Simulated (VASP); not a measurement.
A run of VASP 6.6.1:

The input INCAR:

```
PREC = Accurate
ENCUT = 520
EDIFF = 1E-6
ISMEAR = 0
SIGMA = 0.1
LREAL = False
LASPH = True
NELM = 80
ALGO = Fast
ISIF = 2
LWAVE = False
LCHARG = False
GGA = PS
NBANDS = 26
```

The input KPOINTS:

```
Automatic mesh
0
Gamma
  9 9 14
```

Contents of POSCAR:

```
Tl
1.0
    5.5303564825      0.0000000000      0.0000000000
   -2.7651782413      4.7894292059      0.0000000000
    0.0000000000      0.0000000000      3.2741976125
Tl
3
Direct
    0.3333333333      0.6666666667      0.5000000000
    0.0000000000      0.0000000000      0.0000000000
    0.6666666667      0.3333333333      0.5000000000
```

Potentials or basis: VASP PAW PBE potentials, release 64 (Tl_d).

Launch:

```bash
$ cat potpaw_PBE.64/Tl_d/POTCAR > POTCAR
$ mpirun -np 1 vasp_std > vasp.out
```

Hardware: 1 thread of Intel(R) Xeon(R) Platinum 8259CL CPU @ 2.50GHz (Skylake/Cascade Lake), with other jobs on the host.

How long does it take, and how much memory?

It took 2.1 min on 1 thread of Intel(R) Xeon(R) Platinum 8259CL CPU @ 2.50GHz (Skylake/Cascade Lake), with other jobs on the host, peak memory 0.3 GiB. Counts: scf iterations 12, k points 96.
